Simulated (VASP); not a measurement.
# Mg32Si13Ge3 (P1) in VASP: relaxation of volume and atoms at fixed shape with PBEsol

Aim: the relaxation of volume and atoms at fixed shape of Mg32Si13Ge3 with PBEsol.

Program: VASP 6.6.1. These are calculated values, not measurements. Logs are shortened: lines on timing, memory, paths and dates and some standing lists are left out, and cuts for length are marked.

**1. The cell of the first run**

The typed cell holds 96 atoms: a = 12.664 Å, b = 12.664 Å, c = 12.664 Å, α = 90.00°, β = 90.00°, γ = 90.00°.

**2. Relaxation of volume and atoms at fixed shape, PBEsol**

Contents of INCAR:

```
SYSTEM = Mg32Si13Ge3
ALGO = Normal
EDIFF = 1E-7
EDIFFG = -0.03
ENCUT = 550
GGA = PS
GGA_COMPAT = .False.
IBRION = 2
ISIF = 8
ISMEAR = -1
ISYM = -1
KPAR = 1
LASPH = .True.
LCHARG = .False.
LREAL = Auto
LWAVE = .False.
NELM = 120
NELMIN = 4
NSW = 100
PREC = Accurate
SIGMA = 0.05
```

Contents of KPOINTS:

```
explicit points
1
Reciprocal
  0.25000000   0.25000000   0.25000000 1
```

Contents of POSCAR:

```
Mg32Si13Ge3
1.0
   12.6642980000      0.0000000000      0.0000000000
    0.0000000000     12.6642980000      0.0000000000
    0.0000000000      0.0000000000     12.6642980000
Mg Si Ge
64 26 6
Direct
    0.3749270000      0.1269570000      0.1247940000
    0.3730430000      0.1240490000      0.6234610000
    0.3751900000      0.6238670000      0.1233030000
    0.3776010000      0.6254400000      0.6258920000
    0.8741950000      0.1238400000      0.1249180000
    0.8755020000      0.1252510000      0.6262250000
    0.8747870000      0.6270200000      0.1268870000
    0.8762200000      0.6278470000      0.6242690000
    0.1228610000      0.3753480000      0.1245040000
    0.1236680000      0.3747040000      0.6244290000
    0.1237560000      0.8760580000      0.1246720000
    0.1238820000      0.8767910000      0.6241380000
    0.6258470000      0.3742500000      0.1255260000
    0.6252930000      0.3761990000      0.6260010000
    0.6260340000      0.8732050000      0.1236690000
    0.6247180000      0.8762090000      0.6216230000
    0.1227040000      0.1262590000      0.3720140000
    0.1252530000      0.1263880000      0.8739030000
    0.1272790000      0.6267720000      0.3763600000
    0.1255120000      0.6239510000      0.8768160000
    0.6265860000      0.1236030000      0.3734190000
    0.6269460000      0.1237370000      0.8746600000
    0.6258200000      0.6240110000      0.3749970000
    0.6232020000      0.6245020000      0.8752500000
    0.1243600000      0.1260720000      0.1257770000
    0.1254630000      0.1219830000      0.6236310000
    0.1251630000      0.6240130000      0.1258880000
    0.1252860000      0.6259820000      0.6240020000
    0.6256290000      0.1255340000      0.1238730000
    0.6265850000      0.1246430000      0.6228610000
    0.6236120000      0.6264220000      0.1256650000
    0.6265310000      0.6246340000      0.6267510000
    0.3754260000      0.3737980000      0.3769940000
    0.3743530000      0.3744040000      0.8767400000
    0.3771800000      0.8750110000      0.3756800000
    0.3742080000      0.8757340000      0.8762300000
    0.8752790000      0.3775060000      0.3764080000
    0.8776720000      0.3755940000      0.8731930000
    0.8746170000      0.8750390000      0.3757980000
    0.8759250000      0.8752370000      0.8764220000
    0.3730590000      0.3775180000      0.1259210000
    0.3755220000      0.3751180000      0.6237820000
    0.3747940000      0.8755230000      0.1250280000
    0.3747380000      0.8743180000      0.6247400000
    0.8732180000      0.3782300000      0.1254170000
    0.8771850000      0.3747300000      0.6256270000
    0.8761230000      0.8767420000      0.1275000000
    0.8747280000      0.8738390000      0.6270810000
    0.3757680000      0.1238290000      0.3755780000
    0.3744640000      0.1217740000      0.8734950000
    0.3778660000      0.6252200000      0.3775330000
    0.3754240000      0.6254740000      0.8738880000
    0.8764510000      0.1287650000      0.3743830000
    0.8741000000      0.1205790000      0.8737360000
    0.8725510000      0.6237900000      0.3743060000
    0.8753070000      0.6271060000      0.8748590000
    0.1290550000      0.3737020000      0.3735310000
    0.1244210000      0.3727950000      0.8726400000
    0.1258950000      0.8769220000      0.3749300000
    0.1215510000      0.8731400000      0.8759570000
    0.6249400000      0.3744350000      0.3736760000
    0.6269460000      0.3749650000      0.8735940000
    0.6258890000      0.8774390000      0.3750040000
    0.6252800000      0.8725200000      0.8760770000
    0.9987850000      0.0010750000      0.9992530000
    0.9995490000      0.9992040000      0.5020120000
    0.9985650000      0.4999500000      0.5014420000
    0.5020310000      0.0001980000      0.0023650000
    0.4997960000      0.9996250000      0.4996140000
    0.5018080000      0.4995990000      0.9981410000
    0.4994990000      0.5005820000      0.5015360000
    0.2515570000      0.2507680000      0.0005330000
    0.2504410000      0.7522660000      0.5021560000
    0.7496330000      0.2504720000      0.0002060000
    0.7483430000      0.2521060000      0.4990050000
    0.7502030000      0.7477600000      0.0009120000
    0.7500760000      0.7485170000      0.4986130000
    0.2486570000      0.9997390000      0.2498610000
    0.2510270000      0.9988640000      0.7519600000
    0.2498650000      0.4998850000      0.7489370000
    0.7503030000      0.9980730000      0.2491640000
    0.7506330000      0.9984350000      0.7525450000
    0.7511290000      0.5028310000      0.2485390000
    0.7489960000      0.5008110000      0.7523280000
    0.9975150000      0.2492880000      0.2490450000
    0.0003570000      0.2482590000      0.7494460000
    0.0017630000      0.7520800000      0.2519620000
    0.0000040000      0.7483720000      0.7496870000
    0.4980980000      0.7484090000      0.2500650000
    0.4982510000      0.7519820000      0.7516480000
    0.0022780000      0.5011150000      0.9988230000
    0.2519780000      0.2508230000      0.4997030000
    0.2519470000      0.7495730000      0.9978550000
    0.2518550000      0.5000890000      0.2499510000
    0.4987990000      0.2472690000      0.2513030000
    0.4976800000      0.2514710000      0.7527190000
```

Potentials or basis: VASP PAW PBE potentials, release 64 (Mg, Si, Ge_d).

Command:

```bash
$ cat potpaw_PBE.64/Mg/POTCAR potpaw_PBE.64/Si/POTCAR potpaw_PBE.64/Ge_d/POTCAR > POTCAR
$ mpirun -np 4 vasp_std > vasp.out
```

OUTCAR:

```text
SYSTEM = Mg32Si13Ge3
   EDIFF = 1E-7
   EDIFFG = -0.03
   ENCUT = 550
   GGA = PS
   IBRION = 2
   ISIF = 8
   ISMEAR = -1
   ISYM = -1
   LASPH = .True.
   LREAL = Auto
   NELM = 120
   NELMIN = 4
   NSW = 100
   PREC = Accurate

 ion  position               nearest neighbor table
   1  0.375  0.127  0.125-  95 2.71  72 2.72  68 2.75  78 2.77  25 3.17  41 3.17  29 3.18  49 3.18
                            50 3.18  43 3.18
   2  0.373  0.124  0.623-  92 2.72  69 2.74  79 2.75  96 2.79  26 3.14  49 3.14  44 3.16  50 3.17
                            42 3.18  30 3.21
   3  0.375  0.624  0.123-  94 2.73  89 2.74  93 2.74  70 2.75  41 3.12  31 3.15  52 3.16  27 3.17
                            43 3.19  51 3.22
   4  0.378  0.625  0.626-  71 2.71  90 2.73  80 2.75  73 2.76  52 3.14  51 3.15  44 3.15  32 3.15
                            42 3.17  28 3.20
   5  0.874  0.124  0.125-  85 2.73  65 2.73  81 2.73  74 2.75  47 3.13  29 3.15  53 3.16  25 3.17
                            54 3.18  45 3.22
   6  0.876  0.125  0.626-  86 2.71  66 2.74  82 2.76  75 2.79  54 3.14  30 3.15  46 3.16  26 3.17
                            48 3.18  53 3.19
   7  0.875  0.627  0.127-  83 2.70  76 2.72  87 2.76  91 2.79  55 3.13  45 3.15  47 3.16  27 3.17
                            31 3.18  56 3.19
   8  0.876  0.628  0.624-  88 2.70  77 2.72  67 2.73  84 2.80  48 3.12  28 3.15  32 3.16  55 3.17
                            56 3.17  46 3.21
   9  0.123  0.375  0.125-  91 2.72  85 2.75  72 2.76  94 2.77  27 3.15  57 3.15  25 3.16  45 3.16
                            41 3.17  58 3.19
  10  0.124  0.375  0.624-  67 2.73  86 2.74  80 2.75  92 2.76  46 3.12  58 3.14  57 3.18  28 3.18
                            42 3.19  26 3.20
  11  0.124  0.876  0.125-  87 2.73  78 2.73  65 2.74  93 2.79  47 3.14  60 3.15  25 3.17  59 3.17
                            43 3.18  27 3.19
[... 164 lines left out ...]
  94  0.252  0.500  0.250-  41 2.69  57 2.73   3 2.73  27 2.74  33 2.76  19 2.76  51 2.77   9 2.77

  95  0.499  0.247  0.251-  49 2.71   1 2.71  21 2.73  33 2.75  61 2.75  29 2.75  13 2.78  41 2.79

  96  0.498  0.251  0.753-  34 2.71  62 2.73  50 2.73  42 2.74  22 2.77  14 2.77   2 2.79  30 2.82

IMPORTANT INFORMATION: All symmetrisations will be switched off!
NOSYMM: (Re-)initialisation of all symmetry stuff for point group C_1.

----------------------------------------------------------------------------------------

                                     Primitive cell

  volume of cell :    2031.1564

  direct lattice vectors                    reciprocal lattice vectors
    12.664298000  0.000000000  0.000000000     0.078962134  0.000000000  0.000000000
     0.000000000 12.664298000  0.000000000     0.000000000  0.078962134  0.000000000
     0.000000000  0.000000000 12.664298000     0.000000000  0.000000000  0.078962134

  length of vectors
    12.664298000 12.664298000 12.664298000     0.078962134  0.078962134  0.078962134

  position of ions in fractional coordinates (direct lattice)
     0.374927000  0.126957000  0.124794000
     0.373043000  0.124049000  0.623461000
     0.375190000  0.623867000  0.123303000
     0.377601000  0.625440000  0.625892000
     0.874195000  0.123840000  0.124918000
     0.875502000  0.125251000  0.626225000
[... 88 lines left out ...]
     0.498799000  0.247269000  0.251303000
     0.497680000  0.251471000  0.752719000

  ion indices of the primitive-cell ions
   primitive index   ion index
                 1           1
                 2           2
                 3           3
                 4           4
                 5           5
                 6           6
[... 88 lines left out ...]
                95          95
                96          96

----------------------------------------------------------------------------------------

 KPOINTS: explicit points

Read explicit list of k-points.

 Found      1 k-points:
   k-points           NKPTS =      1   k-points in BZ     NKDIM =      1   number of bands    NBANDS=    208
[... 26 lines left out ...]
   TEBEG  =    0.0;   TEEND  =   0.0 temperature during run
   PSTRESS=    0.0 pullay stress
   NELECT =     316.0000    total number of electrons
   NUPDOWN=      -1.0000    fix difference up-down
   EMIN   =  10.00;   EMAX   =-10.00  energy-range for DOS
   EFERMI =   0.00;   METHOD = LEGACY
   ISMEAR =    -1;   SIGMA  =   0.05  broadening in eV -4-tet -1-fermi 0-gaus
   EFERMI_NEDOS =   21; number of points for ismear=-14 and -15
   IALGO  =     38    algorithm
   IMIX   =      4    mixing-type and parameters
     AMIX     =   0.40;   BMIX     =  1.00
     AMIX_MAG =   1.60;   BMIX_MAG =  1.00
  volume/ion in A,a.u.               =      21.16       142.78
  Fermi-wavevector in a.u.,A,eV,Ry     =   0.880487  1.663878 10.548006  0.775257
  Thomas-Fermi vector in A             =   2.000853
   LORBIT       =      0    0 simple, 1 ext, 2 COOP (PROOUT), +10 PAW based schemes
   GGA     = PS    functional components
   LHFCALC =     F    Hartree Fock is set to
   AEXX    =    0.0000 exact exchange contribution
   IVDW    =     0    specifies the selected vdW correction
   LEPSILON=     F    determine dielectric tensor
   LRPA    =     F    only Hartree local field effects (RPA)
 conjugate gradient relaxation of ions
 non-spin polarized calculation
  energy-cutoff  :      550.00
  volume of cell :     2031.16
 maximum number of plane-waves:     59506
 NGX is ok and might be reduce to    96

--------------------------------------- Ionic step        1  -------------------------------------------

 number of electron     315.9999987 magnetization

 Free energy of the ion-electron system (eV)
  ---------------------------------------------------
  ext. energy  EPLUGINS =         0.00000000
  ---------------------------------------------------
  free energy    TOTEN  =      -306.62433570 eV

  energy without entropy =     -306.61242161  energy(sigma->0) =     -306.61837866

------------------------ aborting loop because EDIFF is reached ----------------------------------------

  FORCE on cell =-STRESS in cart. coord.  units (eV):
  Direction    XX          YY          ZZ          XY          YZ          ZX
  --------------------------------------------------------------------------------------
  -------------------------------------------------------------------------------------
  Total        0.1668506      0.2634775      0.1778701     -5.4924644     -5.6810030     -5.4395154
  in kB        0.1316119      0.2078312      0.1403040     -4.3324591     -4.4811784     -4.2906929
  external PRESSURE =       0.1599157 kB  Pullay stress =       0.0000000 kB
[... 895 lines left out ...]
  energy  without entropy=     -306.8466827360  energy(sigma->0) =     -306.85254718

--------------------------------------- Ionic step        8  -------------------------------------------

 number of electron     316.0000063 magnetization

 Free energy of the ion-electron system (eV)
  ---------------------------------------------------
  ext. energy  EPLUGINS =         0.00000000
  ---------------------------------------------------
  free energy    TOTEN  =      -306.86116583 eV

  energy without entropy =     -306.84944493  energy(sigma->0) =     -306.85530538

 E-fermi :   3.7210     XC(G=0):  -8.9737

 val. band max:        3.4501134042   @ k =   0.2500   0.2500   0.2500
 cond. band min:       4.0034616158   @ k =   0.2500   0.2500   0.2500
 fundamental gap:      0.5533482116
 Fermi energy:         3.7209517105

 k-point     1 :       0.2500    0.2500    0.2500
  band No.  band energies     occupation
      1     -19.9795      2.00000
      2     -19.9771      2.00000
      3     -19.9763      2.00000
      4     -19.9737      2.00000
      5     -19.9722      2.00000
      6     -19.9702      2.00000
[... 162 lines left out ...]
    169       4.9263      0.00000
    170       4.9278      0.00000
 [bands above 170 left out]

------------------------ aborting loop because EDIFF is reached ----------------------------------------

  FORCE on cell =-STRESS in cart. coord.  units (eV):
  Direction    XX          YY          ZZ          XY          YZ          ZX
  --------------------------------------------------------------------------------------
  -------------------------------------------------------------------------------------
  Total       -0.2336040     -0.2432576     -0.2325905     -5.4913586     -5.4791156     -5.5020648
  in kB       -0.1842888     -0.1919044     -0.1834892     -4.3320997     -4.3224412     -4.3405457
  external PRESSURE =      -0.1865608 kB  Pullay stress =       0.0000000 kB
[... 111 lines left out ...]
  FREE ENERGIE OF THE ION-ELECTRON SYSTEM (eV)
  ---------------------------------------------------
  free  energy   TOTEN  =      -306.8611658337 eV

  energy  without entropy=     -306.8494449343  energy(sigma->0) =     -306.85530538

 reached required accuracy - stopping structural energy minimisation
```

It took 15 min on 4 MPI ranks of AMD EPYC 9R45 (Zen 5), shared host; peak memory 0.69 GiB.

Results:

- Free energy: -306.8612 eV
- Relaxed volume: 21.16 Å³/atom
- Relaxed cell: a = 12.664 Å, b = 12.664 Å, c = 12.664 Å, α = 90.00°, β = 90.00°, γ = 90.00°
- Space group after relaxing (to 0.1 Å): P1 (No. 1)
- Energy gained by relaxing: 2.5 meV/atom
- Ionic steps: 8
- Pressure after relaxing: 0.0 GPa
- Largest force after relaxing: 0.022 eV/Å

Forces in eV/Å, atoms in the order of the input:
```
Mg  -0.001 -0.002  0.004
Mg  -0.004  0.008 -0.009
Mg   0.005 -0.009 -0.004
Mg  -0.006 -0.005  0.000
Mg  -0.002 -0.013 -0.001
Mg   0.015  0.009  0.002
Mg  -0.004 -0.007 -0.004
Mg  -0.008  0.006  0.010
Mg   0.001 -0.010  0.006
Mg   0.007  0.013  0.015
Mg  -0.003 -0.001 -0.006
Mg   0.012  0.008 -0.001
Mg   0.003  0.005  0.011
Mg  -0.006 -0.004 -0.003
Mg  -0.002 -0.002 -0.009
Mg   0.012 -0.001  0.006
Mg   0.012 -0.005  0.012
Mg  -0.006  0.012 -0.001
Mg  -0.009 -0.006 -0.007
Mg  -0.005  0.013  0.007
Mg  -0.001 -0.006 -0.001
Mg   0.000  0.008  0.001
Mg   0.004 -0.004 -0.003
Mg  -0.002  0.009 -0.005
Mg   0.012 -0.006  0.002
Mg   0.007  0.002  0.007
Mg  -0.006  0.001 -0.012
Mg  -0.005 -0.003 -0.001
Mg  -0.001  0.003  0.007
Mg   0.005 -0.005  0.004
Mg  -0.001  0.013  0.002
Mg  -0.004 -0.009 -0.001
Mg  -0.008  0.001 -0.011
Mg  -0.004  0.008 -0.001
Mg   0.001 -0.003  0.001
Mg   0.003  0.003 -0.008
Mg   0.003 -0.013  0.000
Mg  -0.016  0.006  0.000
Mg  -0.005  0.002 -0.013
Mg   0.008  0.001 -0.010
Mg   0.008  0.002 -0.010
Mg   0.004  0.003 -0.007
Mg   0.001 -0.002 -0.007
Mg   0.002 -0.015 -0.008
Mg   0.012 -0.014  0.006
Mg   0.003 -0.008  0.002
Mg  -0.010  0.000 -0.009
Mg   0.006  0.003 -0.005
Mg   0.004  0.010  0.002
Mg  -0.001 -0.001 -0.008
Mg  -0.001  0.004 -0.006
Mg   0.001 -0.004  0.007
Mg   0.010 -0.008  0.002
Mg   0.000  0.005  0.008
Mg  -0.007 -0.006  0.000
Mg  -0.001  0.009 -0.002
Mg   0.007 -0.002  0.010
Mg   0.000  0.004  0.005
Mg  -0.005 -0.013 -0.003
Mg  -0.001  0.000  0.002
Mg  -0.006  0.005 -0.004
Mg  -0.003  0.008 -0.002
Mg   0.007  0.013  0.017
Mg  -0.005 -0.004  0.000
Si   0.001  0.001 -0.006
Si  -0.001  0.000  0.005
Si  -0.013 -0.005  0.000
Si  -0.001  0.003 -0.001
Si  -0.007  0.000  0.007
Si   0.007  0.002  0.010
Si  -0.004 -0.001 -0.017
Si  -0.001 -0.003  0.007
Si  -0.008 -0.006 -0.005
Si   0.002  0.001  0.009
Si  -0.004 -0.009 -0.005
Si   0.006  0.000 -0.011
Si   0.000  0.001  0.003
Si   0.005 -0.004  0.008
Si   0.003  0.003 -0.003
Si  -0.003  0.008  0.005
Si  -0.009 -0.003  0.004
Si   0.006  0.004  0.000
Si   0.008 -0.004  0.002
Si  -0.001 -0.001 -0.003
Si   0.010 -0.008  0.002
Si  -0.001  0.004  0.007
Si  -0.007 -0.006 -0.012
Si   0.001  0.005  0.001
Si   0.003  0.001  0.006
Si  -0.001  0.005 -0.006
Ge  -0.006 -0.010  0.004
Ge  -0.003  0.006  0.006
Ge   0.002  0.003  0.000
Ge  -0.009  0.000 -0.002
Ge  -0.002  0.004  0.011
Ge  -0.001 -0.001 -0.002
```

Stress tensor (GPa, compression positive):
```
-0.02 -0.43 -0.43
-0.43 -0.02 -0.43
-0.43 -0.43 -0.02
```

Step by step:
| step | energy change (eV) | largest force (eV/Å) | pressure (GPa) | volume (Å³) |
| --- | --- | --- | --- | --- |
| 1 | 0.0000 | 0.4021 | 0.02 | 2031.16 |
| 2 | -0.1252 | 0.2347 | -0.02 | 2031.78 |
| 3 | -0.2022 | 0.1075 | -0.06 | 2032.77 |
| 4 | -0.2190 | 0.0692 | 0.02 | 2029.54 |
| 5 | -0.2277 | 0.0554 | 0.15 | 2024.95 |
| 6 | -0.2340 | 0.0418 | -0.06 | 2032.52 |
| 7 | -0.2341 | 0.0426 | -0.05 | 2032.05 |
| 8 | -0.2368 | 0.0222 | -0.02 | 2030.92 |

Final structure:
```
Mg Si Ge
1.0
    12.66380    0.00000    0.00000
     0.00000   12.66380    0.00000
     0.00000    0.00000   12.66380
Mg Si Ge
64 26 6
Cartesian
  4.7470 1.5804 1.5778
  4.7502 1.5717 7.9194
  4.7614 7.9191 1.5848
  4.7581 7.9196 7.9192
  11.0824 1.5917 1.5816
  11.0773 1.5820 7.9146
  11.0822 7.9285 1.5954
  11.0872 7.9148 7.9130
  1.5840 4.7475 1.5811
  1.5800 4.7483 7.9127
  1.5827 11.0907 1.5912
  1.5791 11.0800 7.9186
  7.9211 4.7511 1.5748
  7.9264 4.7591 7.9173
  7.9193 11.0816 1.5899
  7.9129 11.0799 7.9124
  1.5714 1.5856 4.7392
  1.5859 1.5795 11.0818
  1.5893 7.9292 4.7625
  1.5890 7.9112 11.0705
  7.9248 1.5815 4.7533
  7.9210 1.5750 11.0866
  7.9172 7.9187 4.7541
  7.9197 7.9128 11.0855
  1.5758 1.5888 1.5793
  1.5764 1.5736 7.9147
  1.5818 7.9222 1.5942
  1.5882 7.9157 7.9160
  7.9225 1.5755 1.5745
  7.9173 1.5797 7.9077
  7.9134 7.9104 1.5823
  7.9221 7.9188 7.9184
  4.7623 4.7545 4.7613
  4.7492 4.7505 11.0866
  4.7515 11.0828 4.7507
  4.7554 11.0835 11.0837
  11.0819 4.7607 4.7497
  11.0876 4.7415 11.0763
  11.0849 11.0859 4.7581
  11.0798 11.0805 11.0885
  4.7479 4.7471 1.5770
  4.7490 4.7538 7.9159
  4.7526 11.0847 1.5898
  4.7500 11.0833 7.9203
  11.0696 4.7521 1.5804
  11.0845 4.7515 7.9132
  11.0854 11.0842 1.5909
  11.0778 11.0771 7.9174
  4.7469 1.5692 4.7451
  4.7446 1.5749 11.0884
  4.7585 7.9200 4.7603
  4.7544 7.9090 11.0722
  11.0781 1.5902 4.7464
  11.0815 1.5784 11.0752
  11.0839 7.9202 4.7499
  11.0764 7.9161 11.0787
  1.5731 4.7501 4.7429
  1.5877 4.7380 11.0696
  1.5867 11.0901 4.7545
  1.5771 11.0817 11.0767
  7.9225 4.7539 4.7532
  7.9238 4.7481 11.0830
  7.9160 11.0752 4.7422
  7.9157 11.0770 11.0833
  12.6627 0.0015 0.0019
  12.6612 0.0025 6.3324
  0.0050 6.3371 6.3321
  6.3346 12.6600 0.0038
  6.3364 12.6606 6.3293
  6.3340 6.3302 12.6595
  6.3395 6.3358 6.3404
  3.1654 3.1651 12.6629
  3.1723 9.5050 6.3388
  9.5012 3.1642 12.6580
  9.5022 3.1718 6.3338
  9.4983 9.4992 0.0074
  9.4997 9.4984 6.3320
  3.1632 0.0040 3.1637
  3.1652 12.6605 9.5007
  3.1686 6.3289 9.4934
  9.5039 0.0018 3.1670
  9.4965 12.6592 9.4973
  9.4961 6.3373 3.1667
  9.5042 6.3332 9.5000
  12.6570 3.1733 3.1628
  0.0011 3.1609 9.4939
  0.0053 9.5059 3.1766
  12.6627 9.4968 9.4981
  6.3328 9.4981 3.1671
  6.3370 9.4979 9.5012
  0.0034 6.3359 12.6634
  3.1659 3.1609 6.3296
  3.1668 9.4980 0.0002
  3.1722 6.3352 3.1714
  6.3377 3.1637 3.1633
  6.3344 3.1634 9.4997
```

Caveat: the PAW data sets were made with another functional, which shifts forces and pressure a little.
